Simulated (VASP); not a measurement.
PbO: single point with PBE

Crystal: PbO.

```xyz
4
Lattice="3.9804 0.0000 0.0000 0.0000 3.9804 0.0000 0.0000 0.0000 5.2105" Properties=species:S:1:pos:R:3 pbc="T T T"
Pb    0.0000    1.9902    1.1886
Pb    1.9902    0.0000    4.0218
O     0.0000    0.0000    0.0000
O     1.9902    1.9902    0.0000
```

This cell differs from its parent crystal: uniaxial z strain +4.2%.

```json
{
 "Program": "VASP 6.6.1",
 "Task": "single point",
 "Functional": "PBE",
 "Potentials or basis": "VASP PAW PBE potentials, release 64 (Pb_d, O)",
 "Cutoff": "600 eV",
 "k mesh": "6 × 6 × 6",
 "Occupations": "fermi-dirac, width 0.02 eV",
 "Spin": "no spin polarisation"
}
```

```json
{"Pressure": "3.6 GPa", "Largest force": "0.406 eV/Å", "Band gap on the k mesh": "1.40 eV (least direct gap 2.20 eV)"}
```

Forces in eV/Å, atoms in the order of the input:
```
Pb   0.000  0.000  0.406
Pb   0.000  0.000 -0.406
O    0.000  0.000  0.000
O    0.000  0.000  0.000
```

Stress tensor (GPa, compression positive):
```
4.03 0.00 0.00
0.00 4.03 0.00
0.00 0.00 2.88
```

Levels at points of the mesh, in eV from the valence-band top:
| k point | band 18 | band 19 | band 20 | band 21 | band 22 | band 23 |
| --- | --- | --- | --- | --- | --- | --- |
| (0.00, 0.00, 0.00) | -1.65 | -1.65 | 0.00 | 2.20 | 5.10 | 5.80 |
| (0.50, 0.00, 0.00) | -2.98 | -1.61 | -1.61 | 3.27 | 3.27 | 6.29 |
| (0.50, 0.50, 0.00) | -1.68 | -1.03 | -1.03 | 1.40 | 1.40 | 5.24 |
| (0.00, 0.00, 0.50) | -1.67 | -1.67 | -0.98 | 1.94 | 4.22 | 4.22 |
| (0.50, 0.00, 0.50) | -2.96 | -1.02 | -1.02 | 2.97 | 2.97 | 6.44 |
| (0.50, 0.50, 0.50) | -2.13 | -1.03 | -1.03 | 3.51 | 3.51 | 4.44 |

Wall time 61 s on 1 thread of Intel Xeon 8481C (shared host), peak memory 0.25 GiB.

Caveat: the cell differs from its parent crystal (uniaxial z strain +4.2%); the cell stands under pressure; spin-orbit coupling is left out, which moves the levels of the heavy elements. A k mesh can miss the band edges.
